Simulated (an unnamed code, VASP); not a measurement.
**Two plane-wave programs on Ta2N**

Contents of INCAR:

```
SYSTEM = Ta2N
PREC = Accurate
ENCUT = 520
EDIFF = 1E-6
ISMEAR = 0
SIGMA = 0.15
LREAL = .False.
LASPH = .True.
NELM = 80
ALGO = Normal
ISIF = 2
LWAVE = .False.
LCHARG = .True.
LELF = .True.
LVHAR = .True.
NBANDS = 50
```

KPOINTS

```
Automatic mesh
0
Gamma
  9 9 8
  0 0 0
```

Contents of POSCAR:

```
Ta2N
1.0
    5.3378662704      0.0000000000      0.0000000000
   -2.6689331352      4.6227277921      0.0000000000
    0.0000000000      0.0000000000      4.6861127988
Ta N
6 3
Direct
    0.6549760690      0.6549760690      0.7526041962
    0.0000000000      0.3450239310      0.7526041962
    0.3450239310      0.0000000000      0.7526041962
    0.3450239310      0.3450239310      0.2473958038
    0.0000000000      0.6549760690      0.2473958038
    0.6549760690      0.0000000000      0.2473958038
    0.6666666667      0.3333333333      0.5000000000
    0.3333333333      0.6666666667      0.5000000000
    0.0000000000      0.0000000000      0.0000000000
```

Input for the unnamed code:

```yaml
crystal:
  lattice:
    - [5.3378662704, 0.0, 0.0]
    - [-2.6689331352, 4.6227277921, 0.0]
    - [0.0, 0.0, 4.6861127988]
  atoms:
    - { symbol: Ta, position: [0.654976069, 0.654976069, 0.7526041962] }
    - { symbol: Ta, position: [0.0, 0.345023931, 0.7526041962] }
    - { symbol: Ta, position: [0.345023931, 0.0, 0.7526041962] }
    - { symbol: Ta, position: [0.345023931, 0.345023931, 0.2473958038] }
    - { symbol: Ta, position: [0.0, 0.654976069, 0.2473958038] }
    - { symbol: Ta, position: [0.654976069, 0.0, 0.2473958038] }
    - { symbol: "N", position: [0.6666666667, 0.3333333333, 0.5] }
    - { symbol: "N", position: [0.3333333333, 0.6666666667, 0.5] }
    - { symbol: "N", position: [0.0, 0.0, 0.0] }
basis:
  ecutwfc: 520.0
kpoints:
  mp_grid: { grid: [9, 9, 8] }
hamiltonian:
  xc: lda
  pseudopotentials: { kind: paw, paw: { folder: soft_1 } }
scf:
  occupations: { method: gaussian, width: 0.15 }
output:
  forces: true
  stress: true
  eigenvalues: true
```

Alike in both runs: task single point; functional LDA; k mesh 9 × 9 × 8; occupations gaussian, width 0.15 eV; no spin polarisation.

```csv
,VASP,unnamed code
version,VASP 6.6.1,unnamed code
potentials or method,"VASP PAW LDA potentials, release 64 (Ta_pv, N), cutoff 520 eV","scalar-relativistic, plane waves, PAW"
valence electrons in the cell,81,93
```

|  | VASP | unnamed code | unnamed code less VASP |
| --- | --- | --- | --- |
| gap on the k mesh at the Fermi level (eV) | none | none | - |
| pressure (GPa) | 3.3 | 1.7 | -1.59 |
| traceless stress, the component that is largest in VASP (GPa) | 12.35 | 12.37 | +0.021 |
| rms of the force components (eV/Å) | 0.796 | 0.790 | -0.0059 |

LDA's correlation is that of Perdew and Zunger in VASP and of Perdew and Wang (1992) in the unnamed code. Atom by atom the forces differ by 0.011 eV/Å (rms over components). A gap of «none» marks a metal or a gap that the smearing closes. VASP's potentials hold 81 valence electrons a cell and the unnamed code's 93, so a difference there can come from the potentials and not from the codes.

Spin-orbit coupling is off throughout.

Run times:

- unnamed code: 10 s of wall time on 4 threads of an AMD EPYC 7R43 (Zen 3), started by `dft run input.yaml --threads 4 --pin off --max-ram 8192MiB --backend cpu --events-out ev --progress --plain --runs-dir out`.

Each run was timed once on a shared host, so it is rough. A time includes anything else that the run computed. The unnamed code was a development build.
